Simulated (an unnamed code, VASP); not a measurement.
## Si4Ge: VASP beside the unnamed code

```
Si Ge
1.0
    -2.17089    2.17089    5.09283
     2.17089   -2.17089    5.09283
     2.17089    2.17089   -5.09283
Si Ge
4 1
Direct
  0.13221 0.63221 0.50000
  0.63221 0.13221 0.50000
  0.86779 0.36779 0.50000
  0.36779 0.86779 0.50000
  0.00000 0.00000 0.00000
```

Alike in both runs: functional PBE; k mesh 5 × 5 × 5; occupations gaussian, width 0.2 eV; no spin polarisation.

The unnamed code relaxed the structure, and its values are those at the end. VASP's run is a single point on that final structure, the one shown.

|  | VASP | unnamed code |
| --- | --- | --- |
| version | VASP 6.6.1 | unnamed code |
| potentials or method | VASP PAW PBE potentials, release 64 (Si, Ge_d) | scalar-relativistic, plane waves, PAW |
| plane-wave cutoff (eV) | 500 | 420 |
| valence electrons in the cell | 30 | 30 |

```csv
,VASP,unnamed code,unnamed code less VASP
gap on the k mesh at the Fermi level (eV),none,none,-
pressure (GPa),0.2,0.2,+0.03
rms of the force components (eV/Å),0.026,0.024,-0.0021
```

A gap of «none» marks a metal or a gap that the smearing closes. With one functional, cell and mesh, what is left measures potentials, basis and numerics.

The k mesh is coarse, so the values compare programs but aren't converged.

Time and hardware:

|  | VASP | unnamed code |
| --- | --- | --- |
| wall time | not given | 10 s |
| run on | 1 core | 1 thread |
| processor | Intel Xeon 8259CL | AMD EPYC 9R45 (Zen 5) |
| launch command | `mpirun -np 1 vasp_std > vasp.out` | `dft run input.yaml --threads 1 --pin off --max-ram 2560MiB --backend cpu --events-out ev --progress --plain --runs-dir out` |

Each run was timed once on a shared host, so it is rough. The unnamed code's time covers its whole relaxation, of 12 steps. The unnamed code was a development build.
